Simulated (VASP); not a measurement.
La3Ag:

```xyz
4
Lattice="5.0200 0.0000 0.0000 0.0000 5.0200 0.0000 0.0000 0.0000 5.0200" Properties=species:S:1:pos:R:3 pbc="T T T"
Ag    0.0000    0.0000    0.0000
La    0.0000    2.5100    2.5100
La    2.5100    0.0000    2.5100
La    2.5100    2.5100    0.0000
```

```yaml
Program: VASP 6.6.1
Task: relaxation of cell and atoms
Functional: LDA
Potentials_or_basis: VASP PAW LDA potentials, release 64 (Ag, La)
Cutoff: 500 eV
k_mesh: 5 × 5 × 5
Occupations: gaussian, width 0.05 eV
Spin: no spin polarisation
```

At the start: pressure -4.6 GPa; volume 31.63 Å³/atom.

Task: Where does the relaxation end?

Result: Over 3 steps the energy falls by 58.5 meV/atom and the volume is 27.94 Å³/atom (-11.7 %); space group Pm-3m (No. 221, to 0.1 Å) before and after.

Step by step:
| step | energy change (eV) | largest force (eV/Å) | pressure (GPa) | volume (Å³) |
| --- | --- | --- | --- | --- |
| 1 | 0.0000 | 0.0000 | -4.57 | 126.51 |
| 2 | -0.2323 | 0.0000 | 0.48 | 110.69 |
| 3 | -0.2339 | 0.0000 | 0.01 | 111.76 |

Final structure:
```
Ag La
1.0
     4.81681    0.00000    0.00000
     0.00000    4.81681    0.00000
     0.00000    0.00000    4.81681
Ag La
1 3
Direct
  0.00000 0.00000 0.00000
  0.00000 0.50000 0.50000
  0.50000 0.00000 0.50000
  0.50000 0.50000 0.00000
```

The LDA cell relaxation behind this (4 atoms in its input) took 2 min of wall time on one MPI rank of Intel Xeon (Emerald Rapids). The command was `mpirun -np 1 vasp_std > vasp.out`. The host was shared with other jobs, which can slow a run.
